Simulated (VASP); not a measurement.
# As in VASP: single point with PBE+D3(BJ)

Aim: the single point of As with PBE+D3(BJ).

Program: VASP 6.6.1. These are calculated values, not measurements. Logs are shortened: lines on timing, memory, paths and dates and some standing lists are left out, and cuts for length are marked.

### 1 The cell of the first run

The cell holds a slab with vacuum, 2 atoms: a = 3.571 Å, b = 3.571 Å, c = 23.918 Å, α = 90.00°, β = 90.00°, γ = 120.00°.

### 2 Single point, PBE+D3(BJ)

File INCAR:

```
PREC = Accurate
ENCUT = 400
EDIFF = 1E-6
ISMEAR = 0
SIGMA = 0.04
LREAL = F
LASPH = T
NELM = 120
ALGO = Normal
ISIF = 2
LWAVE = F
LCHARG = T
LDIPOL = T
IDIPOL = 3
DIPOL = 0.5 0.5 0.679
GGA = PE
IVDW = 12
LELF = T
LVHAR = T
LVACPOTAV = T
NBANDS = 12
GGA_COMPAT = F
NELMDL = -8
```

File KPOINTS:

```
Automatic mesh
0
Gamma
  12 12 1
```

File POSCAR:

```
As
1.0
    3.5708955110      0.0000000000      0.0000000000
   -1.7854477555      3.0924862268      0.0000000000
    0.0000000000      0.0000000000     23.9178377607
As
2
Direct
    0.6666666667      0.3333333333      0.6501159675
    0.0000000000      1.0000000000      0.7086999298
```

Potentials or basis: VASP PAW PBE potentials, release 64 (As).

Launch:

```
$ cat potpaw_PBE.64/As/POTCAR > POTCAR
$ mpirun -np 1 vasp_std > vasp.out
```

OUTCAR:

```text
PREC = Accurate
   ENCUT = 400
   EDIFF = 1E-6
   ISMEAR = 0
   LREAL = F
   LASPH = T
   NELM = 120
   ISIF = 2
   GGA = PE
   IVDW = 12
   NELMDL = -8
 IVDW          = 12

 ion  position               nearest neighbor table
   1  0.667  0.333  0.650-   2 2.49   2 2.49   2 2.49
   2  0.000  0.000  0.709-   1 2.49   1 2.49   1 2.49

  LATTYP: Found a hexagonal cell.
 ALAT       =     3.5708955110
 C/A-ratio  =     6.6979942950

  Lattice vectors:

 A1 = (   3.5708955110,   0.0000000000,   0.0000000000)
 A2 = (  -1.7854477555,   3.0924862268,   0.0000000000)
 A3 = (   0.0000000000,   0.0000000000,  23.9178377607)

Analysis of symmetry for initial positions (statically):
=====================================================================
 Subroutine PRICEL returns:
 Original cell was already a primitive cell.

 Routine SETGRP: Setting up the symmetry group for a
 hexagonal supercell.

 Subroutine GETGRP returns: Found 12 space group operations
 (whereof  6 operations were pure point group operations)
 out of a pool of 24 trial point group operations.

The static configuration has the point symmetry C_3v.
 The point group associated with its full space group is D_3d.

Analysis of symmetry for dynamics (positions and initial velocities):
=====================================================================
 Subroutine PRICEL returns:
 Original cell was already a primitive cell.

 Routine SETGRP: Setting up the symmetry group for a
 hexagonal supercell.

 Subroutine GETGRP returns: Found 12 space group operations
 (whereof  6 operations were pure point group operations)
 out of a pool of 24 trial point group operations.

The dynamic configuration has the point symmetry C_3v.
 The point group associated with its full space group is D_3d.

 Subroutine INISYM returns: Found 12 space group operations
 (whereof  6 operations are pure point group operations),
 and found     1 'primitive' translations

----------------------------------------------------------------------------------------

                                     Primitive cell

  volume of cell :     264.1234

  direct lattice vectors                    reciprocal lattice vectors
     3.570895511  0.000000000  0.000000000     0.280041798  0.161682208  0.000000000
    -1.785447755  3.092486227  0.000000000     0.000000000  0.323364415  0.000000000
     0.000000000  0.000000000 23.917837761     0.000000000  0.000000000  0.041809799

  length of vectors
     3.570895511  3.570895511 23.917837761     0.323364415  0.323364415  0.041809799

  position of ions in fractional coordinates (direct lattice)
     0.666666667  0.333333333  0.650115967
     0.000000000  0.000000000  0.708699930

  ion indices of the primitive-cell ions
   primitive index   ion index
                 1           1
                 2           2

----------------------------------------------------------------------------------------

 KPOINTS: Automatic mesh

Automatic generation of k-mesh.
 Grid dimensions read from file:
 generate k-points for:   12   12    1

 Generating k-lattice:

  Cartesian coordinates                     Fractional coordinates (reciprocal lattice)
     0.023336817  0.013473517  0.000000000     0.083333333  0.000000000  0.000000000
     0.000000000  0.026947035  0.000000000     0.000000000  0.083333333  0.000000000
     0.000000000  0.000000000  0.041809799     0.000000000  0.000000000  1.000000000

  Length of vectors
     0.026947035  0.026947035  0.041809799

  Shift w.r.t. Gamma in fractional coordinates (k-lattice)
     0.000000000  0.000000000  0.000000000

 Subroutine IBZKPT returns following result:
 ===========================================

 Found     19 irreducible k-points:

 Following reciprocal coordinates:
            Coordinates               Weight
  0.000000  0.000000  0.000000      1.000000
  0.083333  0.000000  0.000000      6.000000
  0.166667  0.000000  0.000000      6.000000
  0.250000  0.000000  0.000000      6.000000
  0.333333  0.000000  0.000000      6.000000
  0.416667  0.000000  0.000000      6.000000
[... 11 lines left out ...]
  0.333333  0.250000  0.000000     12.000000
  0.333333  0.333333  0.000000      2.000000
   k-points           NKPTS =     19   k-points in BZ     NKDIM =     19   number of bands    NBANDS=     12
   number of dos      NEDOS =    301   number of ions     NIONS =      2
   total plane-waves  NPLWV =  92160
   dimension x,y,z NGX =    24 NGY =   24 NGZ =  160
   dimension x,y,z NGXF=    48 NGYF=   48 NGZF=  320
   ions per type =               2
   NGX,Y,Z   is equivalent  to a cutoff of  11.17, 11.17, 11.12 a.u.
   NGXF,Y,Z  is equivalent  to a cutoff of  22.35, 22.35, 22.24 a.u.
 SYSTEM =  unknown system
   PREC   = accura    normal or accurate (medium, high low for compatibility)
   ISTART =      0    job   : 0-new  1-cont  2-samecut
   ICHARG =      2    charge: 1-file 2-atom 10-const
   ISPIN  =      1    spin polarized calculation?
   LNONCOLLINEAR =      F non collinear calculations
   LSORBIT =      F    spin-orbit coupling
   LASPH  =      T    aspherical Exc in radial PAW
   ENCUT  =  400.0 eV  29.40 Ry    5.42 a.u.   5.82  5.82 39.00*2*pi/ulx,y,z
   NELM   =    120;   NELMIN=  2; NELMDL= -8     # of ELM steps
   EDIFF  = 0.1E-05   stopping-criterion for ELM
   LREAL  =      F    real-space projection
   EDIFFG = 0.1E-04   stopping-criterion for IOM
   NSW    =      0    number of steps for IOM
   IBRION =     -1    ionic relax: 0-MD 1-quasi-New 2-CG
   NFREE  =      0    steps in history (QN), initial steepest desc. (CG)
   ISIF   =      2    stress and relaxation
   ISYM   =      2    0-nonsym 1-usesym 2-fastsym
   POTIM  = 0.5000    time-step for ionic-motion
   TEBEG  =    0.0;   TEEND  =   0.0 temperature during run
   PSTRESS=    0.0 pullay stress
   NELECT =      10.0000    total number of electrons
   NUPDOWN=      -1.0000    fix difference up-down
   EMIN   =  10.00;   EMAX   =-10.00  energy-range for DOS
   EFERMI =   0.00;   METHOD = LEGACY
   ISMEAR =     0;   SIGMA  =   0.04  broadening in eV -4-tet -1-fermi 0-gaus
   EFERMI_NEDOS =   21; number of points for ismear=-14 and -15
   IALGO  =     38    algorithm
   IMIX   =      4    mixing-type and parameters
     AMIX     =   0.40;   BMIX     =  1.00
     AMIX_MAG =   1.60;   BMIX_MAG =  1.00
  volume/ion in A,a.u.               =     132.06       891.20
  Fermi-wavevector in a.u.,A,eV,Ry     =   0.549717  1.038815  4.111529  0.302189
  Thomas-Fermi vector in A             =   1.580970
   LORBIT       =      0    0 simple, 1 ext, 2 COOP (PROOUT), +10 PAW based schemes
   GGA     = PE    functional components
   LHFCALC =     F    Hartree Fock is set to
   AEXX    =    0.0000 exact exchange contribution
   IVDW    =    12    specifies the selected vdW correction
   LEPSILON=     F    determine dielectric tensor
   LRPA    =     F    only Hartree local field effects (RPA)
 non-spin polarized calculation
 Gauss-broadening in eV      SIGMA  =   0.04
  energy-cutoff  :      400.00
  volume of cell :      264.12
 maximum number of plane-waves:      4822
 NGX is ok and might be reduce to    24

 dipolmoment           0.000000      0.000000     -0.000000 electrons x Angstroem

 number of electron      10.0000000 magnetization

 dipolmoment           0.000000      0.000000      0.000000 electrons x Angstroem

 Free energy of the ion-electron system (eV)
  ---------------------------------------------------
  ext. energy  EPLUGINS =         0.00000000
  ---------------------------------------------------
  free energy    TOTEN  =        -9.32849845 eV

  energy without entropy =       -9.32849845  energy(sigma->0) =       -9.32849845

 E-fermi :  -3.4817     XC(G=0):  -2.2050

 val. band max:       -3.6676131479   @ k =   0.0000   0.0000   0.0000
 cond. band min:      -2.1318031804   @ k =   0.3333   0.0000   0.0000
 fundamental gap:      1.5358099674
 Fermi energy:        -3.4816807351

 k-point     1 :       0.0000    0.0000    0.0000
  band No.  band energies     occupation
      1     -17.3521      2.00000
      2     -10.9720      2.00000
      3      -4.3834      2.00000
      4      -3.6676      2.00000
      5      -3.6676      2.00000
      6      -1.6365      0.00000
      7      -0.1606      0.00000
      8      -0.1606      0.00000
      9       1.0788      0.00000
     10       1.3241      0.00000
     11       1.8543      0.00000
     12       2.2378      0.00000

 k-point     2 :       0.0833    0.0000    0.0000
  band No.  band energies     occupation
      1     -17.2574      2.00000
      2     -10.9528      2.00000
      3      -4.5841      2.00000
      4      -4.3344      2.00000
      5      -3.8824      2.00000
      6      -1.0354      0.00000
      7      -0.2613      0.00000
      8       0.0553      0.00000
      9       1.2199      0.00000
     10       1.4370      0.00000
     11       1.9633      0.00000
     12       2.3513      0.00000

 k-point     3 :       0.1667    0.0000    0.0000
  band No.  band energies     occupation
      1     -16.9763      2.00000
      2     -10.9424      2.00000
      3      -5.9543      2.00000
      4      -4.3565      2.00000
      5      -4.2245      2.00000
      6      -1.4257      0.00000
      7       0.4441      0.00000
      8       0.4730      0.00000
      9       1.5652      0.00000
     10       1.7908      0.00000
     11       2.2846      0.00000
     12       2.6752      0.00000

 k-point     4 :       0.2500    0.0000    0.0000
  band No.  band energies     occupation
      1     -16.5186      2.00000
      2     -11.1057      2.00000
      3      -7.0114      2.00000
      4      -4.8560      2.00000
      5      -4.2069      2.00000
      6      -1.9955      0.00000
      7       0.6336      0.00000
      8       0.7648      0.00000
      9       1.9138      0.00000
     10       2.3178      0.00000
     11       2.8134      0.00000
     12       3.1666      0.00000

 k-point     5 :       0.3333    0.0000    0.0000
  band No.  band energies     occupation
      1     -15.9106      2.00000
      2     -11.6441      2.00000
      3      -7.4477      2.00000
      4      -5.2605      2.00000
      5      -4.5283      2.00000
      6      -2.1318      0.00000
      7       0.1107      0.00000
      8       0.8530      0.00000
      9       2.5937      0.00000
     10       2.7948      0.00000
     11       3.4359      0.00000
     12       3.8971      0.00000
[... 153 lines left out ...]
      1     -14.5540      2.00000
      2     -13.0076      2.00000
      3      -7.5594      2.00000
      4      -6.2424      2.00000
      5      -5.3590      2.00000
      6      -1.1159      0.00000
      7      -0.0221      0.00000
      8       0.4358      0.00000
      9       3.0579      0.00000
     10       4.9800      0.00000
     11       5.0965      0.00000
     12       5.3235      0.00000

 k-point    17 :       0.2500    0.2500    0.0000
  band No.  band energies     occupation
      1     -15.0059      2.00000
      2     -12.4395      2.00000
      3      -7.5285      2.00000
      4      -6.7467      2.00000
      5      -4.8265      2.00000
      6      -1.1515      0.00000
      7      -0.2582      0.00000
      8       1.2409      0.00000
      9       3.7957      0.00000
     10       3.8060      0.00000
     11       4.4144      0.00000
     12       4.7834      0.00000

 k-point    18 :       0.3333    0.2500    0.0000
  band No.  band energies     occupation
      1     -14.3504      2.00000
      2     -13.1004      2.00000
      3      -7.9490      2.00000
      4      -6.2542      2.00000
      5      -5.3270      2.00000
      6      -1.5489      0.00000
      7       0.3490      0.00000
      8       0.9793      0.00000
      9       4.0613      0.00000
     10       4.6373      0.00000
     11       4.8553      0.00000
     12       5.3898      0.00000

 k-point    19 :       0.3333    0.3333    0.0000
  band No.  band energies     occupation
      1     -13.7076      2.00000
      2     -13.7076      2.00000
      3      -8.1884      2.00000
      4      -5.7697      2.00000
      5      -5.7697      2.00000
      6      -1.8038      0.00000
      7       0.8436      0.00000
      8       0.8436      0.00000
      9       4.3523      0.00000
     10       5.2946      0.00000
     11       5.2946      0.00000
     12       6.0727      0.00000

------------------------ aborting loop because EDIFF is reached ----------------------------------------

 Edisp (eV)   -0.42373

 E8    (eV) :    -0.1922

  FORCE on cell =-STRESS in cart. coord.  units (eV):
  Direction    XX          YY          ZZ          XY          YZ          ZX
  --------------------------------------------------------------------------------------
  -------------------------------------------------------------------------------------
  Total       0.05177     0.05177     0.06319     0.00000    -0.00000     0.00000
  in kB       0.31406     0.31406     0.38329     0.00000    -0.00000     0.00000
  external pressure =        0.34 kB  Pullay stress =        0.00 kB

 VOLUME and BASIS-vectors are now :
 -----------------------------------------------------------------------------
  energy-cutoff  :      400.00
  volume of cell :      264.12
      direct lattice vectors                 reciprocal lattice vectors
     3.570895511  0.000000000  0.000000000     0.280041798  0.161682208  0.000000000
    -1.785447755  3.092486227  0.000000000     0.000000000  0.323364415  0.000000000
     0.000000000  0.000000000 23.917837761     0.000000000  0.000000000  0.041809799

 POSITION                                       TOTAL-FORCE (eV/Angst)
 -----------------------------------------------------------------------------------
      1.78545      1.03083     15.54937        -0.000000     -0.000000     -0.050688
      0.00000      0.00000     16.95057         0.000000      0.000000      0.050688
 -----------------------------------------------------------------------------------
    total drift:                               -0.000000      0.000000      0.000005

  FREE ENERGIE OF THE ION-ELECTRON SYSTEM (eV)
  ---------------------------------------------------
  free  energy   TOTEN  =        -9.7522279694 eV

  energy  without entropy=       -9.7522279694  energy(sigma->0) =       -9.75222797

 vacuum level on the upper side and lower side of the slab         1.599         1.599
```

Wall time 81 s (1 thread of Intel Xeon 8481C, shared host); peak memory 0.29 GiB.

What came out:

```
Free energy                : -9.7522 eV
Largest force              : 0.051 eV/Å
Band gap on the k mesh     : 1.54 eV (least direct gap 2.03 eV)
Dispersion energy per atom : -0.212 eV
```

Forces in eV/Å, atoms in the order of the input:
```
As   0.000  0.000 -0.051
As   0.000  0.000  0.051
```

Levels at points of the mesh, in eV from the valence-band top:
```
           k point  band 2  band 3  band 4  band 5  band 6  band 7  band 8  band 9
(0.00, 0.00, 0.00)   -7.30   -0.72    0.00    0.00    2.03    3.51    3.51    4.75
(0.50, 0.00, 0.00)   -9.22   -3.55   -1.94   -1.70    1.93    3.02    4.49    6.17
```
